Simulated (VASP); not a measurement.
# AlGaAs2 (P-4m2) in VASP: further runs

Runs on AlGaAs2. Level: r2SCAN. Tasks: single point.

Program: VASP 6.6.1. These are calculated values, not measurements. Logs are shortened: lines on timing, memory, paths and dates and some standing lists are left out, and cuts for length are marked.

### Step 1. The cell of the first run

The structure is tetragonal, space group P-4m2 (No. 115). The conventional cell has a = 4.016 Å, b = 4.016 Å, c = 5.662 Å, α = 90.00°, β = 90.00°, γ = 90.00°. Al (site symmetry -4m2) has 4 As at 2.45 Å within 3.2 Å. As (site symmetry 2mm) has 2 Al at 2.45 Å and 2 Ga at 2.46 Å within 3.2 Å. Within 3.2 Å of Ga (site symmetry -4m2) lie 4 As at 2.46 Å.

### Step 2. Single point, r2SCAN

Contents of POSCAR:

```
AlGaAs2
1.0
    4.0155116268      0.0000000000      0.0000000000
    0.0000000000      4.0155116268      0.0000000000
    0.0000000000      0.0000000000      5.6623033967
Al As Ga
1 2 1
Direct
    0.0000000000      0.0000000000      0.0000000000
    0.0000000000      0.5000000000      0.2492713590
    0.5000000000      0.0000000000      0.7507286410
    0.5000000000      0.5000000000      0.5000000000
```

Contents of INCAR.step1:

```
SYSTEM = AlGaAs2
PREC = Accurate
ENCUT = 520
ISMEAR = 0
SIGMA = 0.01
LREAL = .FALSE.
LASPH = .TRUE.
NELM = 60
NBANDS = 21
GGA = PE
ALGO = Normal
EDIFF = 1E-4
LWAVE = .TRUE.
LCHARG = .FALSE.
```

Contents of INCAR.step2:

```
SYSTEM = AlGaAs2
PREC = Accurate
ENCUT = 520
EDIFF = 1E-6
ISMEAR = 0
SIGMA = 0.01
LREAL = .FALSE.
LASPH = .TRUE.
NELM = 60
ALGO = Normal
ISIF = 2
LWAVE = .FALSE.
LCHARG = .FALSE.
METAGGA = R2SCAN
LMIXTAU = .TRUE.
NBANDS = 21
ISTART = 1
```

Contents of KPOINTS:

```
regular mesh
0
G
  6 6 4
  0 0 0
```

Potentials or basis: VASP PAW PBE potentials, release 64 (Al, As, Ga_d).

Run with:

```console
$ cat potpaw_PBE.64/Al/POTCAR potpaw_PBE.64/As/POTCAR potpaw_PBE.64/Ga_d/POTCAR > POTCAR
$ cp INCAR.step1 INCAR
$ mpirun -np 1 vasp_std > vasp.out
$ cp INCAR.step2 INCAR
$ mpirun -np 1 vasp_std > vasp.out
```

OUTCAR:

```text
SYSTEM = AlGaAs2
   PREC = Accurate
   ENCUT = 520
   EDIFF = 1E-6
   ISMEAR = 0
   LREAL = .FALSE.
   LASPH = .TRUE.
   NELM = 60
   ISIF = 2
   METAGGA = R2SCAN
   ISTART = 1

 ion  position               nearest neighbor table
   1  0.000  0.000  0.000-   2 2.45   3 2.45   2 2.45   3 2.45
   2  0.000  0.500  0.249-   1 2.45   1 2.45   4 2.46   4 2.46
   3  0.500  0.000  0.751-   1 2.45   1 2.45   4 2.46   4 2.46
   4  0.500  0.500  0.500-   2 2.46   3 2.46   3 2.46   2 2.46

  LATTYP: Found a simple tetragonal cell.
 ALAT       =     4.0155116268
 C/A-ratio  =     1.4101075835

  Lattice vectors:

 A1 = (   4.0155116268,   0.0000000000,   0.0000000000)
 A2 = (   0.0000000000,   4.0155116268,   0.0000000000)
 A3 = (   0.0000000000,   0.0000000000,   5.6623033967)

Analysis of symmetry for initial positions (statically):
=====================================================================
 Subroutine PRICEL returns:
 Original cell was already a primitive cell.

 Routine SETGRP: Setting up the symmetry group for a
 simple tetragonal supercell.

 Subroutine GETGRP returns: Found  8 space group operations
 (whereof  8 operations were pure point group operations)
 out of a pool of 16 trial point group operations.

The static configuration has the point symmetry D_2d.

Analysis of symmetry for dynamics (positions and initial velocities):
=====================================================================
 Subroutine PRICEL returns:
 Original cell was already a primitive cell.

 Routine SETGRP: Setting up the symmetry group for a
 simple tetragonal supercell.

 Subroutine GETGRP returns: Found  8 space group operations
 (whereof  8 operations were pure point group operations)
 out of a pool of 16 trial point group operations.

The dynamic configuration has the point symmetry D_2d.

 Subroutine INISYM returns: Found  8 space group operations
 (whereof  8 operations are pure point group operations),
 and found     1 'primitive' translations

----------------------------------------------------------------------------------------

                                     Primitive cell

  volume of cell :      91.3009

  direct lattice vectors                    reciprocal lattice vectors
     4.015511627  0.000000000  0.000000000     0.249034268  0.000000000  0.000000000
     0.000000000  4.015511627  0.000000000     0.000000000  0.249034268  0.000000000
     0.000000000  0.000000000  5.662303397     0.000000000  0.000000000  0.176606573

  length of vectors
     4.015511627  4.015511627  5.662303397     0.249034268  0.249034268  0.176606573

  position of ions in fractional coordinates (direct lattice)
     0.000000000  0.000000000  0.000000000
     0.000000000  0.500000000  0.249271359
     0.500000000  0.000000000  0.750728641
     0.500000000  0.500000000  0.500000000

  ion indices of the primitive-cell ions
   primitive index   ion index
                 1           1
                 2           2
                 3           3
                 4           4

----------------------------------------------------------------------------------------

 KPOINTS: regular mesh

Automatic generation of k-mesh.
 Grid dimensions read from file:
 generate k-points for:    6    6    4

 Generating k-lattice:

  Cartesian coordinates                     Fractional coordinates (reciprocal lattice)
     0.041505711  0.000000000  0.000000000     0.166666667  0.000000000  0.000000000
     0.000000000  0.041505711  0.000000000     0.000000000  0.166666667  0.000000000
     0.000000000  0.000000000  0.044151643     0.000000000  0.000000000  0.250000000

  Length of vectors
     0.041505711  0.041505711  0.044151643

  Shift w.r.t. Gamma in fractional coordinates (k-lattice)
     0.000000000  0.000000000  0.000000000

 Subroutine IBZKPT returns following result:
 ===========================================

 Found     30 irreducible k-points:

 Following reciprocal coordinates:
            Coordinates               Weight
  0.000000  0.000000  0.000000      1.000000
  0.166667  0.000000  0.000000      4.000000
  0.333333  0.000000  0.000000      4.000000
  0.500000  0.000000  0.000000      2.000000
  0.166667  0.166667  0.000000      4.000000
  0.333333  0.166667  0.000000      8.000000
[... 16 lines left out ...]
  0.333333  0.000000  0.500000      4.000000
  0.500000  0.000000  0.500000      2.000000
 [... further k-points ...]
   k-points           NKPTS =     30   k-points in BZ     NKDIM =     30   number of bands    NBANDS=     21
   number of dos      NEDOS =    301   number of ions     NIONS =      4
   total plane-waves  NPLWV =  37800
   dimension x,y,z NGX =    30 NGY =   30 NGZ =   42
   dimension x,y,z NGXF=    60 NGYF=   60 NGZF=   84
   ions per type =               1   2   1
   NGX,Y,Z   is equivalent  to a cutoff of  12.42, 12.42, 12.33 a.u.
   NGXF,Y,Z  is equivalent  to a cutoff of  24.84, 24.84, 24.66 a.u.
 SYSTEM =  AlGaAs2
   PREC   = accura    normal or accurate (medium, high low for compatibility)
   ISTART =      1    job   : 0-new  1-cont  2-samecut
   ICHARG =      0    charge: 1-file 2-atom 10-const
   ISPIN  =      1    spin polarized calculation?
   LNONCOLLINEAR =      F non collinear calculations
   LSORBIT =      F    spin-orbit coupling
   LASPH  =      T    aspherical Exc in radial PAW
   ENCUT  =  520.0 eV  38.22 Ry    6.18 a.u.   7.47  7.47 10.53*2*pi/ulx,y,z
   NELM   =     60;   NELMIN=  2; NELMDL=  0     # of ELM steps
   EDIFF  = 0.1E-05   stopping-criterion for ELM
   LREAL  =      F    real-space projection
   EDIFFG = 0.1E-04   stopping-criterion for IOM
   NSW    =      0    number of steps for IOM
   IBRION =     -1    ionic relax: 0-MD 1-quasi-New 2-CG
   NFREE  =      0    steps in history (QN), initial steepest desc. (CG)
   ISIF   =      2    stress and relaxation
   ISYM   =      2    0-nonsym 1-usesym 2-fastsym
   POTIM  = 0.5000    time-step for ionic-motion
   TEBEG  =    0.0;   TEEND  =   0.0 temperature during run
   PSTRESS=    0.0 pullay stress
   NELECT =      26.0000    total number of electrons
   NUPDOWN=      -1.0000    fix difference up-down
   EMIN   =  10.00;   EMAX   =-10.00  energy-range for DOS
   EFERMI =   0.00;   METHOD = LEGACY
   ISMEAR =     0;   SIGMA  =   0.01  broadening in eV -4-tet -1-fermi 0-gaus
   EFERMI_NEDOS =   21; number of points for ismear=-14 and -15
   IALGO  =     38    algorithm
   IMIX   =      4    mixing-type and parameters
     AMIX     =   0.40;   BMIX     =  1.00
     AMIX_MAG =   1.60;   BMIX_MAG =  1.00
  volume/ion in A,a.u.               =      22.83       154.03
  Fermi-wavevector in a.u.,A,eV,Ry     =   1.077063  2.035353 15.783629  1.160064
  Thomas-Fermi vector in A             =   2.212964
   LORBIT       =      0    0 simple, 1 ext, 2 COOP (PROOUT), +10 PAW based schemes
   METAGGA = R2SCAN    functional components
   LHFCALC =     F    Hartree Fock is set to
   AEXX    =    0.0000 exact exchange contribution
   IVDW    =     0    specifies the selected vdW correction
   LEPSILON=     F    determine dielectric tensor
   LRPA    =     F    only Hartree local field effects (RPA)
 non-spin polarized calculation
 Gauss-broadening in eV      SIGMA  =   0.01
  energy-cutoff  :      520.00
  volume of cell :       91.30
 maximum number of plane-waves:      2486
 NGX is ok and might be reduce to    30
   NGX = 15   NGY = 15   NGZ = 21

 number of electron      26.0000009 magnetization

 Free energy of the ion-electron system (eV)
  ---------------------------------------------------
  ext. energy  EPLUGINS =         0.00000000
  ---------------------------------------------------
  free energy    TOTEN  =       -49.72618795 eV

  energy without entropy =      -49.72618795  energy(sigma->0) =      -49.72618795

 E-fermi :   3.6860     XC(G=0):  -9.8143

 val. band max:        3.5883515221   @ k =   0.0000   0.0000   0.0000
 cond. band min:       5.0444480111   @ k =   0.5000   0.0000   0.5000
 fundamental gap:      1.4560964890
 Fermi energy:         3.6860387000

 k-point     1 :       0.0000    0.0000    0.0000
  band No.  band energies     occupation
      1     -11.4771      2.00000
      2     -11.3967      2.00000
      3     -11.3967      2.00000
      4     -11.3495      2.00000
      5     -11.3263      2.00000
      6      -9.1179      2.00000
[... 13 lines left out ...]
     20      12.4882      0.00000
     21      13.4355      0.00000

 k-point     2 :       0.1667    0.0000    0.0000
  band No.  band energies     occupation
      1     -11.4718      2.00000
      2     -11.4076      2.00000
      3     -11.3962      2.00000
      4     -11.3468      2.00000
      5     -11.3287      2.00000
      6      -8.9121      2.00000
[... 13 lines left out ...]
     20      12.3116      0.00000
     21      13.0805      0.00000

 k-point     3 :       0.3333    0.0000    0.0000
  band No.  band energies     occupation
      1     -11.4637      2.00000
      2     -11.4260      2.00000
      3     -11.3952      2.00000
      4     -11.3413      2.00000
      5     -11.3334      2.00000
      6      -8.3431      2.00000
[... 13 lines left out ...]
     20      11.1780      0.00000
     21      11.6723      0.00000

 k-point     4 :       0.5000    0.0000    0.0000
  band No.  band energies     occupation
      1     -11.4624      2.00000
      2     -11.4321      2.00000
      3     -11.3947      2.00000
      4     -11.3383      2.00000
      5     -11.3357      2.00000
      6      -7.6775      2.00000
[... 13 lines left out ...]
     20       9.9645      0.00000
     21      10.2940      0.00000

 k-point     5 :       0.1667    0.1667    0.0000
  band No.  band energies     occupation
      1     -11.4671      2.00000
      2     -11.4147      2.00000
      3     -11.3967      2.00000
      4     -11.3448      2.00000
      5     -11.3313      2.00000
      6      -8.7099      2.00000
[... 13 lines left out ...]
     20      11.2311      0.00000
     21      11.2906      0.00000

 k-point     6 :       0.3333    0.1667    0.0000
  band No.  band energies     occupation
      1     -11.4606      2.00000
      2     -11.4303      2.00000
      3     -11.3931      2.00000
      4     -11.3401      2.00000
      5     -11.3364      2.00000
      6      -8.1529      2.00000
[... 13 lines left out ...]
     20      10.6305      0.00000
     21      11.1380      0.00000

 k-point     7 :       0.5000    0.1667    0.0000
  band No.  band energies     occupation
      1     -11.4606      2.00000
      2     -11.4353      2.00000
      3     -11.3909      2.00000
      4     -11.3389      2.00000
      5     -11.3373      2.00000
      6      -7.5034      2.00000
[... 13 lines left out ...]
     20      11.9125      0.00000
     21      12.0782      0.00000
[... 291 lines left out ...]
      1     -11.4562      2.00000
      2     -11.4562      2.00000
      3     -11.3698      2.00000
      4     -11.3482      2.00000
      5     -11.3330      2.00000
      6      -6.7814      2.00000
[... 13 lines left out ...]
     20      12.4964      0.00000
     21      13.0806      0.00000

 k-point    21 :       0.0000    0.0000    0.5000
  band No.  band energies     occupation
      1     -11.4827      2.00000
      2     -11.3972      2.00000
      3     -11.3972      2.00000
      4     -11.3484      2.00000
      5     -11.3263      2.00000
      6      -8.3785      2.00000
[... 13 lines left out ...]
     20      11.0815      0.00000
     21      11.0815      0.00000

 k-point    22 :       0.1667    0.0000    0.5000
  band No.  band energies     occupation
      1     -11.4772      2.00000
      2     -11.4077      2.00000
      3     -11.3967      2.00000
      4     -11.3456      2.00000
      5     -11.3286      2.00000
      6      -8.2124      2.00000
[... 13 lines left out ...]
     20       9.9336      0.00000
     21      10.3954      0.00000

 k-point    23 :       0.3333    0.0000    0.5000
  band No.  band energies     occupation
      1     -11.4684      2.00000
      2     -11.4259      2.00000
      3     -11.3956      2.00000
      4     -11.3399      2.00000
      5     -11.3333      2.00000
      6      -7.8196      2.00000
[... 13 lines left out ...]
     20      11.3907      0.00000
     21      11.6588      0.00000

 k-point    24 :       0.5000    0.0000    0.5000
  band No.  band energies     occupation
      1     -11.4663      2.00000
      2     -11.4325      2.00000
      3     -11.3951      2.00000
      4     -11.3369      2.00000
      5     -11.3357      2.00000
      6      -7.5779      2.00000
[... 13 lines left out ...]
     20      11.8649      0.00000
     21      11.9831      0.00000

 [... further k-points ...]
[... 5 lines left out ...]
  --------------------------------------------------------------------------------------
  -------------------------------------------------------------------------------------
  Total        0.0029904      0.0029904     -0.0043047      0.0000000      0.0000000      0.0000000
  in kB        0.0524774      0.0524774     -0.0755394      0.0000000      0.0000000      0.0000000
  external PRESSURE =       0.0098051 kB  Pullay stress =       0.0000000 kB

 VOLUME and BASIS-vectors are now :
 -----------------------------------------------------------------------------
  energy-cutoff  :      520.00
  volume of cell :       91.30
      direct lattice vectors                 reciprocal lattice vectors
     4.015511627  0.000000000  0.000000000     0.249034268  0.000000000  0.000000000
     0.000000000  4.015511627  0.000000000     0.000000000  0.249034268  0.000000000
     0.000000000  0.000000000  5.662303397     0.000000000  0.000000000  0.176606573

 POSITION                                       TOTAL-FORCE (eV/Angst)
 -----------------------------------------------------------------------------------
      0.00000      0.00000      0.00000        -0.000000     -0.000000      0.000000
      0.00000      2.00776      1.41145         0.000000     -0.000000     -0.013779
      2.00776      0.00000      4.25085        -0.000000     -0.000000      0.013779
      2.00776      2.00776      2.83115        -0.000000      0.000000      0.000000
 -----------------------------------------------------------------------------------
    total drift:                                0.000000      0.000000      0.000000

  FREE ENERGIE OF THE ION-ELECTRON SYSTEM (eV)
  ---------------------------------------------------
  free  energy   TOTEN  =       -49.7261879528 eV

  energy  without entropy=      -49.7261879528  energy(sigma->0) =      -49.72618795
```

Wall time 1.9 min (1 thread of AMD EPYC 9R45 (Zen 5), shared host); peak memory 0.2 GiB.

What came out:

```
Free energy            : -49.7262 eV
Pressure               : 0.0 GPa
Largest force          : 0.014 eV/Å
Band gap on the k mesh : 1.46 eV, indirect (least direct gap 1.53 eV)
```

Forces on the atoms (eV/Å):
```
Al   0.000  0.000  0.000
As   0.000  0.000 -0.014
As   0.000  0.000  0.014
Ga   0.000  0.000  0.000
```

Levels at points of the mesh, in eV from the valence-band top:
```
           k point  band 10  band 11  band 12  band 13  band 14  band 15  band 16  band 17
(0.00, 0.00, 0.00)    -2.49    -0.03     0.00     0.00     1.53     1.84     2.58     4.37
(0.50, 0.00, 0.00)    -3.14    -3.14    -1.12    -1.06     3.29     3.61     6.09     6.18
(0.50, 0.50, 0.00)    -2.47    -2.47    -2.47    -2.46     1.80     1.80     1.80     2.85
(0.00, 0.00, 0.50)    -1.66    -1.66    -1.43    -1.43     2.37     2.80     3.92     4.01
(0.50, 0.00, 0.50)    -1.07    -1.04    -0.95    -0.94     1.46     2.53     4.86     4.89
(0.50, 0.50, 0.50)    -3.49    -3.33    -3.11    -3.11     4.88     4.88     5.23     5.95
```

Caveat: the PAW data sets were made with another functional, which shifts forces and pressure a little. r2SCAN opens gaps a little over a GGA but as a rule still falls short of measured ones.

(Part 1 of 2 ends here.)
